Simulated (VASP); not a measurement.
# Co (P-3m1) in VASP: notebook

Aim: see how the results for Co move with the level of theory and the settings. Levels: r2SCAN, PBEsol. Tasks: single point.

Everything below comes from runs of VASP 6.6.1. Logs are shortened: lines on timing, memory, paths and dates and some standing lists are left out, and cuts for length are marked.

## 1. The cell of the first run

The structure is trigonal, space group P-3m1 (No. 164). Conventional cell: a = 2.536 Å, b = 2.536 Å, c = 4.143 Å, α = 90.00°, β = 90.00°, γ = 120.00°. Within 3.3 Å of Co (site symmetry 3m) lie 12 Co at 2.47 to 2.60 Å.

## 2. Single point, r2SCAN, collinear spin, ferromagnetic start

POSCAR

```
Co
1.0
    2.5361491194      0.0000000000      0.0000000000
   -1.2680745597      2.1963695652      0.0000000000
    0.0000000000      0.0000000000      4.1429820789
Co
2
Direct
    0.3333333333      0.6666666667      0.7401390000
    0.6666666667      0.3333333333      0.2598610000
```

INCAR.step1

```
SYSTEM = Co
PREC     = Accurate       ! precision mode
ENCUT    = 520            ! plane-wave cutoff, eV
ISMEAR   = -1             ! smearing method
SIGMA    = 0.05           ! smearing width, eV
LREAL    = .False.        ! projectors in reciprocal space
LASPH    = .True.         ! aspherical terms in the spheres
NELM     = 150            ! most SCF steps
ISPIN    = 2              ! spin polarisation
MAGMOM   = 2 2            ! initial moments
LMAXMIX  = 4              ! l up to which the mixer works
NBANDS   = 20             ! bands
GGA      = PE             ! functional
ALGO     = Normal         ! electronic algorithm
EDIFF    = 1E-4           ! SCF threshold, eV
LWAVE    = .True.         ! write WAVECAR
LCHARG   = .False.        ! write CHGCAR
```

INCAR.step2

```
SYSTEM = Co
PREC     = Accurate       ! precision mode
ENCUT    = 520            ! plane-wave cutoff, eV
EDIFF    = 1E-6           ! SCF threshold, eV
ISMEAR   = -1             ! smearing method
SIGMA    = 0.05           ! smearing width, eV
LREAL    = .False.        ! projectors in reciprocal space
LASPH    = .True.         ! aspherical terms in the spheres
NELM     = 150            ! most SCF steps
ALGO     = Normal         ! electronic algorithm
ISIF     = 2              ! what is computed and relaxed
LWAVE    = .False.        ! write WAVECAR
LCHARG   = .True.         ! write CHGCAR
ISPIN    = 2              ! spin polarisation
MAGMOM   = 2 2            ! initial moments
LORBIT   = 11             ! projections on sites
LMAXMIX  = 4              ! l up to which the mixer works
METAGGA  = R2SCAN         ! meta-GGA
LMIXTAU  = .True.       
LELF     = .True.         ! ELF
LVHAR    = .True.       
NBANDS   = 20             ! bands
ISTART   = 1
```

KPOINTS

```
Automatic mesh
0
Gamma
  12 12 7
  0 0 0
```

Potentials or basis: VASP PAW PBE potentials, release 64 (Co).

Launch:

```sh
cat potpaw_PBE.64/Co/POTCAR > POTCAR
cp INCAR.step1 INCAR
mpirun -np 1 vasp_std > vasp.out
cp INCAR.step2 INCAR
mpirun -np 1 vasp_std > vasp.out
```

OUTCAR:

```text
SYSTEM = Co
   PREC = Accurate
   ENCUT = 520
   EDIFF = 1E-6
   ISMEAR = -1
   LREAL = .False.
   LASPH = .True.
   NELM = 150
   ISIF = 2
   ISPIN = 2
   LORBIT = 11
   METAGGA = R2SCAN
   ISTART = 1

 ion  position               nearest neighbor table
   1  0.333  0.667  0.740-   2 2.47   2 2.47   2 2.47   2 2.60   2 2.60   2 2.60
   2  0.667  0.333  0.260-   1 2.47   1 2.47   1 2.47   1 2.60   1 2.60   1 2.60

  LATTYP: Found a hexagonal cell.
 ALAT       =     2.5361491194
 C/A-ratio  =     1.6335719565

  Lattice vectors:

 A1 = (   2.5361491194,   0.0000000000,   0.0000000000)
 A2 = (  -1.2680745597,   2.1963695652,   0.0000000000)
 A3 = (   0.0000000000,   0.0000000000,   4.1429820789)

Analysis of symmetry for initial positions (statically):
=====================================================================
 Subroutine PRICEL returns:
 Original cell was already a primitive cell.

 Routine SETGRP: Setting up the symmetry group for a
 hexagonal supercell.

 Subroutine GETGRP returns: Found 12 space group operations
 (whereof 12 operations were pure point group operations)
 out of a pool of 24 trial point group operations.

The static configuration has the point symmetry D_3d.

Analysis of symmetry for dynamics (positions and initial velocities):
=====================================================================
 Subroutine PRICEL returns:
 Original cell was already a primitive cell.

 Routine SETGRP: Setting up the symmetry group for a
 hexagonal supercell.

 Subroutine GETGRP returns: Found 12 space group operations
 (whereof 12 operations were pure point group operations)
 out of a pool of 24 trial point group operations.

The dynamic configuration has the point symmetry D_3d.

Analysis of structural, dynamic, and magnetic symmetry:
=====================================================================
 Subroutine PRICEL returns:
 Original cell was already a primitive cell.

 Routine SETGRP: Setting up the symmetry group for a
 hexagonal supercell.

 Subroutine GETGRP returns: Found 12 space group operations
 (whereof 12 operations were pure point group operations)
 out of a pool of 24 trial point group operations.

The overall configuration has the point symmetry D_3d.

 Subroutine INISYM returns: Found 12 space group operations
 (whereof 12 operations are pure point group operations),
 and found     1 'primitive' translations

[... 109 lines left out ...]
   ISMEAR =    -1;   SIGMA  =   0.05  broadening in eV -4-tet -1-fermi 0-gaus
   EFERMI_NEDOS =   21; number of points for ismear=-14 and -15
   IALGO  =     38    algorithm
   IMIX   =      4    mixing-type and parameters
     AMIX     =   0.40;   BMIX     =  1.00
     AMIX_MAG =   1.60;   BMIX_MAG =  1.00
  volume/ion in A,a.u.               =      11.54        77.87
  Fermi-wavevector in a.u.,A,eV,Ry     =   1.506958  2.847738 30.897789  2.270923
  Thomas-Fermi vector in A             =   2.617607
   LORBIT       =     11    0 simple, 1 ext, 2 COOP (PROOUT), +10 PAW based schemes
   METAGGA = R2SCAN    functional components
   LHFCALC =     F    Hartree Fock is set to
   AEXX    =    0.0000 exact exchange contribution
   IVDW    =     0    specifies the selected vdW correction
   LEPSILON=     F    determine dielectric tensor
   LRPA    =     F    only Hartree local field effects (RPA)
 spin polarized calculation
  energy-cutoff  :      520.00
  volume of cell :       23.08
 maximum number of plane-waves:       640
 NGX is ok and might be reduce to    20
   NGX =  9   NGY =  9   NGZ = 15

 number of electron      17.9999995 magnetization       3.6024087

 Free energy of the ion-electron system (eV)
  ---------------------------------------------------
  ext. energy  EPLUGINS =         0.00000000
  ---------------------------------------------------
  free energy    TOTEN  =       -26.34706819 eV

  energy without entropy =      -26.33933523  energy(sigma->0) =      -26.34320171

 E-fermi :   9.5521     XC(G=0): -14.2600

 val. band max:        9.5476375854   @ k =  -0.0833   0.2500   0.4286
 cond. band min:       9.5853630429   @ k =  -0.0833   0.2500   0.2857
 fundamental gap:      0.0377254575
 Fermi energy:         9.5520980869

 spin component 1

 k-point     1 :       0.0000    0.0000    0.0000
  band No.  band energies     occupation
      1       0.4970      1.00000
      2       3.9696      1.00000
      3       6.1438      1.00000
      4       6.1439      1.00000
      5       6.1467      1.00000
      6       6.4451      1.00000
[... 541 lines left out ...]
     19      35.6985      0.00000
     20      36.5948      0.00000

 [... further k-points ...]

 spin component 2

 k-point     1 :       0.0000    0.0000    0.0000
  band No.  band energies     occupation
      1      -0.0886      1.00000
      2       5.1495      1.00000
      3       8.4110      1.00000
      4       8.7039      1.00000
      5       8.7039      1.00000
      6       8.8004      1.00000
[... 541 lines left out ...]
     19      36.3892      0.00000
     20      37.3622      0.00000

 [... further k-points ...]
[... 5 lines left out ...]
  --------------------------------------------------------------------------------------
  -------------------------------------------------------------------------------------
  Total       -2.1371196     -2.1371196     -1.8508744      0.0000000      0.0000000      0.0000000
  in kB     -148.3700173   -148.3700173   -128.4973770      0.0000000      0.0000000      0.0000000
  external PRESSURE =    -141.7458039 kB  Pullay stress =       0.0000000 kB

 VOLUME and BASIS-vectors are now :
 -----------------------------------------------------------------------------
  energy-cutoff  :      520.00
  volume of cell :       23.08
      direct lattice vectors                 reciprocal lattice vectors
     2.536149119  0.000000000  0.000000000     0.394298581  0.227648392  0.000000000
    -1.268074560  2.196369565  0.000000000     0.000000000  0.455296784  0.000000000
     0.000000000  0.000000000  4.142982079     0.000000000  0.000000000  0.241372031

 POSITION                                       TOTAL-FORCE (eV/Angst)
 -----------------------------------------------------------------------------------
     -0.00000      1.46425      3.06638         0.000000      0.000000      0.024115
      1.26807      0.73212      1.07660        -0.000000      0.000000     -0.024115
 -----------------------------------------------------------------------------------
    total drift:                               -0.000000      0.000000      0.000000

  FREE ENERGIE OF THE ION-ELECTRON SYSTEM (eV)
  ---------------------------------------------------
  free  energy   TOTEN  =       -26.3470681868 eV

  energy  without entropy=      -26.3393352304  energy(sigma->0) =      -26.34320171

 total charge

# of ion       s       p       d       tot
------------------------------------------
    1        0.488   0.514   7.182   8.184
    2        0.488   0.514   7.182   8.184
--------------------------------------------------
tot          0.976   1.029  14.364  16.368

 magnetization (x)

# of ion       s       p       d       tot
------------------------------------------
    1       -0.010  -0.080   1.971   1.881
    2       -0.010  -0.080   1.971   1.881
--------------------------------------------------
tot         -0.020  -0.160   3.943   3.763
```

OSZICAR.step1:

```text
N       E                     dE             d eps       ncg     rms          rms(c)
DAV:   1     0.858204651378E+02    0.85820E+02   -0.82722E+03  9320   0.122E+03
DAV:   2    -0.116538612931E+02   -0.97474E+02   -0.87868E+02  9068   0.214E+02
DAV:   3    -0.160424779779E+02   -0.43886E+01   -0.42077E+01 10204   0.554E+01
DAV:   4    -0.161097438417E+02   -0.67266E-01   -0.67219E-01 11056   0.603E+00
DAV:   5    -0.161116061670E+02   -0.18623E-02   -0.18622E-02 10420   0.936E-01    0.142E+01
DAV:   6    -0.145389641588E+02    0.15726E+01   -0.83329E+00 10084   0.578E+01    0.767E+00
DAV:   7    -0.140389837172E+02    0.49998E+00   -0.13793E+00 10296   0.218E+01    0.376E+00
DAV:   8    -0.140233245290E+02    0.15659E-01   -0.18205E-02 11636   0.121E+00    0.162E+00
DAV:   9    -0.140092003700E+02    0.14124E-01   -0.36423E-03 14048   0.102E+00    0.460E-01
DAV:  10    -0.140086820323E+02    0.51834E-03   -0.63230E-04 11440   0.312E-01    0.124E-01
DAV:  11    -0.140085814024E+02    0.10063E-03   -0.82013E-05  6364   0.139E-01    0.370E-02
DAV:  12    -0.140085846598E+02   -0.32574E-05   -0.32790E-05  4588   0.581E-02
   1 F= -.14008585E+02 E0= -.14001295E+02  d E =-.145791E-01  mag=     3.3410
```

Wall time 5 min (1 thread of Intel Xeon Platinum 8375C at 2.90GHz (Ice Lake), shared host); peak memory 0.21 GiB.

Results:

```
Free energy                                           : -26.3471 eV
Pressure                                              : -14.2 GPa
Largest force                                         : 0.024 eV/Å
Net moment                                            : 3.60 μB per cell
Site moments                                          : Co +1.88 μB
Valence electrons inside the program's atomic spheres : Co 8.18
```

Forces in eV/Å, atoms in the order of the input:
```
Co   0.000  0.000  0.024
Co   0.000  0.000 -0.024
```

Caveat: the cell stands under tension; the PAW data sets were made with another functional, which shifts forces and pressure a little.

## 3. Single point, PBEsol

This run uses another cell than the first one, of 10.89 Å³/atom.

INCAR

```
SYSTEM = Co
PREC = Accurate
ENCUT = 520
EDIFF = 1E-7
ISMEAR = -1
SIGMA = 0.05
LREAL = .False.
LASPH = .True.
NELM = 80
ALGO = Normal
ISIF = 2
LWAVE = .False.
LCHARG = .True.
GGA = PS
LELF = .True.
LVHAR = .True.
NBANDS = 16
```

KPOINTS is that of step 2.

POSCAR

```
Co
1.0
    2.4873648738      0.0000000000      0.0000000000
   -1.2436824369      2.1541211692      0.0000000000
    0.0000000000      0.0000000000      4.0632895034
Co
2
Direct
    0.3333333333      0.6666666667      0.7401390000
    0.6666666667      0.3333333333      0.2598610000
```

Potentials or basis: VASP PAW PBE potentials, release 64 (Co).

Launch:

```sh
cat potpaw_PBE.64/Co/POTCAR > POTCAR
mpirun -np 1 vasp_std > vasp.out
```

OUTCAR:

```text
SYSTEM = Co
   PREC = Accurate
   ENCUT = 520
   EDIFF = 1E-7
   ISMEAR = -1
   LREAL = .False.
   LASPH = .True.
   NELM = 80
   ISIF = 2
   GGA = PS

 ion  position               nearest neighbor table
   1  0.333  0.667  0.740-   2 2.42   2 2.42   2 2.42   2 2.55   2 2.55   2 2.55
   2  0.667  0.333  0.260-   1 2.42   1 2.42   1 2.42   1 2.55   1 2.55   1 2.55

  LATTYP: Found a hexagonal cell.
 ALAT       =     2.4873648738
 C/A-ratio  =     1.6335719565

  Lattice vectors:

 A1 = (   2.4873648738,   0.0000000000,   0.0000000000)
 A2 = (  -1.2436824369,   2.1541211692,   0.0000000000)
 A3 = (   0.0000000000,   0.0000000000,   4.0632895034)

Analysis of symmetry for initial positions (statically):
=====================================================================
 Subroutine PRICEL returns:
 Original cell was already a primitive cell.

 Routine SETGRP: Setting up the symmetry group for a
 hexagonal supercell.

 Subroutine GETGRP returns: Found 12 space group operations
[... 157 lines left out ...]
  ---------------------------------------------------
  ext. energy  EPLUGINS =         0.00000000
  ---------------------------------------------------
  free energy    TOTEN  =       -14.97745511 eV

  energy without entropy =      -14.92869540  energy(sigma->0) =      -14.95307525

 E-fermi :   9.9360     XC(G=0): -13.5729

 val. band max:        9.9281797954   @ k =   0.2500   0.1667   0.1429
 cond. band min:       9.9420510882   @ k =   0.2500   0.1667   0.0000
 fundamental gap:      0.0138712927
 Fermi energy:         9.9360216463

 k-point     1 :       0.0000    0.0000    0.0000
  band No.  band energies     occupation
      1       1.0873      2.00000
      2       5.2924      2.00000
      3       8.0787      2.00000
      4       8.1636      2.00000
      5       8.1636      2.00000
      6       8.4590      2.00000
[... 433 lines left out ...]
      3       7.5185      2.00000
      4       7.6733      2.00000
      5       8.0868      2.00000
      6       8.4675      2.00000
[... 8 lines left out ...]
     15      30.4977      0.00000
     16      31.1492      0.00000

 [... further k-points ...]
[... 5 lines left out ...]
  --------------------------------------------------------------------------------------
  -------------------------------------------------------------------------------------
  Total       -2.7894778     -2.7894778     -3.1156149      0.0000000      0.0000000      0.0000000
  in kB     -205.2797471   -205.2797471   -229.2804183      0.0000000      0.0000000      0.0000000
  external PRESSURE =    -213.2799708 kB  Pullay stress =       0.0000000 kB

 VOLUME and BASIS-vectors are now :
 -----------------------------------------------------------------------------
  energy-cutoff  :      520.00
  volume of cell :       21.77
      direct lattice vectors                 reciprocal lattice vectors
     2.487364874  0.000000000  0.000000000     0.402031889  0.232113220  0.000000000
    -1.243682437  2.154121169  0.000000000     0.000000000  0.464226439  0.000000000
     0.000000000  0.000000000  4.063289503     0.000000000  0.000000000  0.246106018

 POSITION                                       TOTAL-FORCE (eV/Angst)
 -----------------------------------------------------------------------------------
     -0.00000      1.43608      3.00740         0.000000      0.000000      0.522917
      1.24368      0.71804      1.05589        -0.000000     -0.000000     -0.522917
 -----------------------------------------------------------------------------------
    total drift:                                0.000000     -0.000000     -0.000000

  FREE ENERGIE OF THE ION-ELECTRON SYSTEM (eV)
  ---------------------------------------------------
  free  energy   TOTEN  =       -14.9774551103 eV

  energy  without entropy=      -14.9286953959  energy(sigma->0) =      -14.95307525
```

stdout:

```text
POSCAR found type information on POSCAR Co
 POSCAR found :  1 types and       2 ions
 scaLAPACK will be used
 -----------------------------------------------------------------------------
|                                                                             |
|                                                                             |
|     You enforced a specific xc type in the INCAR file but a different       |
|     I HOPE YOU KNOW WHAT YOU ARE DOING!                                     |
|                                                                             |
 -----------------------------------------------------------------------------

 LDA part: xc-table for (Slater+PW92), standard interpolation
 POSCAR, INCAR and KPOINTS ok, starting setup
 FFT: planning ... GRIDC
 FFT: planning ... GRID_SOFT
 FFT: planning ... GRID
 WAVECAR not read
 entering main loop
```

Run time: 49 s. Hardware: 1 thread of Intel Xeon 8259CL, shared host; peak memory 0.15 GiB.

Results:

* Free energy: -14.9775 eV
* Pressure: -21.3 GPa
* Largest force: 0.523 eV/Å
* Band gap on the k mesh: zero (bands 9 and 10 overlap by 1.31 eV)

Forces on the atoms (eV/Å):
```
Co   0.000  0.000  0.523
Co   0.000  0.000 -0.523
```

Stress tensor (GPa, compression positive):
```
-20.53   0.00   0.00
  0.00 -20.53   0.00
  0.00   0.00 -22.93
```

Caveat: the cell stands under tension; the PAW data sets were made with another functional, which shifts forces and pressure a little; the run has no spin polarisation. Spin polarisation is off, so any magnetic state and its effect on volume and gap are missing.

The gap in the log of VASP goes by the Fermi energy; the results here count the filled bands.